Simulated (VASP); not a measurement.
A run of VASP 6.6.1:

The input INCAR:

```
PREC     = Accurate       # precision mode
ENCUT    = 400            # plane-wave cutoff, eV
EDIFF    = 1E-6           # SCF threshold, eV
ISMEAR   = 0              # smearing method
SIGMA    = 0.05           # smearing width, eV
LREAL    = F              # projectors in reciprocal space
LASPH    = T              # aspherical terms in the spheres
NELM     = 120            # most SCF steps
ALGO     = Normal         # electronic algorithm
ISIF     = 2              # what is computed and relaxed
LWAVE    = F              # write WAVECAR
LCHARG   = F              # write CHGCAR
LDIPOL   = T            
IDIPOL   = 3            
DIPOL    = 0.5 0.5 0.296
GGA      = PE             # functional
IVDW     = 12             # dispersion correction
NBANDS   = 18             # bands
GGA_COMPAT= F            
NELMDL   = -8
```

KPOINTS

```
regular mesh
0
Gamma
  6 6 1
```

File POSCAR:

```
InAsH2
1.0
    4.3353547912      0.0000000000      0.0000000000
   -2.1676773956      3.7545273836      0.0000000000
    0.0000000000      0.0000000000     18.6695326066
In As H
1 1 2
Direct
    0.3333333333      0.6666666667      0.2501151317
    0.6666666667      0.3333333333      0.2142528195
   -0.1048357105      0.0000000000      0.3599197017
    0.1048357105      0.0000000000      0.3599197017
```

Potentials or basis: VASP PAW PBE potentials, release 64 (In_d, As, H).

Command:

```bash
$ cat potpaw_PBE.64/In_d/POTCAR potpaw_PBE.64/As/POTCAR potpaw_PBE.64/H/POTCAR > POTCAR
$ mpirun -np 1 vasp_std > vasp.out
```

Hardware: 1 thread of Intel(R) Xeon(R) Processor (Emerald Rapids), with other jobs on the host.

Problem. How long does it take, and how much memory?

Solution. It took 2.4 min on 1 thread of Intel(R) Xeon(R) Processor (Emerald Rapids), on a shared host, peak memory 0.33 GiB. Counts: scf iterations 25, k points 13.
